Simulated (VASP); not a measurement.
Set up this calculation in VASP 6.6.1, as the native input.

| Quantity | Value |
| --- | --- |
| Task | single point |
| Functional | PBE |
| Potentials or basis | VASP PAW PBE potentials, release 64 (Cr_pv) |
| Cutoff | 520 eV |
| k mesh | 20 × 20 × 20 |
| Occupations | gaussian, width 0.1 eV |
| Spin | no spin polarisation |
| Dipole correction | no |
| Further INCAR settings | ALGO = Fast; EDIFF = 1e-07; NBANDS = 12 |

The structure of Cr lies in POSCAR:

```
Cr
1.0
   -1.4698791448      1.4698791448      1.4698791448
    1.4698791448     -1.4698791448      1.4698791448
    1.4698791448      1.4698791448     -1.4698791448
Cr
1
Direct
    0.0000000000      0.0000000000      0.0000000000
```

This cell differs from its parent crystal: volume scaled by 1.10.

The input as run:

INCAR

```
SYSTEM = Cr
  ALGO = Fast
  EDIFF = 1E-7
  ENCUT = 520
  GGA = PE
  ISIF = 2
  ISMEAR = 0
  LASPH = .TRUE.
  LCHARG = .FALSE.
  LREAL = .FALSE.
  LWAVE = .FALSE.
  NBANDS = 12
  NELM = 80
  PREC = Accurate
  SIGMA = 0.1
```

KPOINTS

```
k-points
0
G
  20 20 20
  0 0 0
```

Potentials or basis: VASP PAW PBE potentials, release 64 (Cr_pv).

The run is started by

```sh
$ cat potpaw_PBE.64/Cr_pv/POTCAR > POTCAR
$ mpirun -np 1 vasp_std > vasp.out
```

Results of the run:

```yaml
Pressure: -20.4 GPa
Band_gap_on_the_k_mesh: zero (band 6 reaches 11.80 eV, above the bottom of band 7 at 8.87 eV)
```

Caveat: the run has no spin polarisation.

Wall time 29 s on 1 thread of Intel Xeon 6975P-C, on a shared host, peak memory 0.16 GiB.
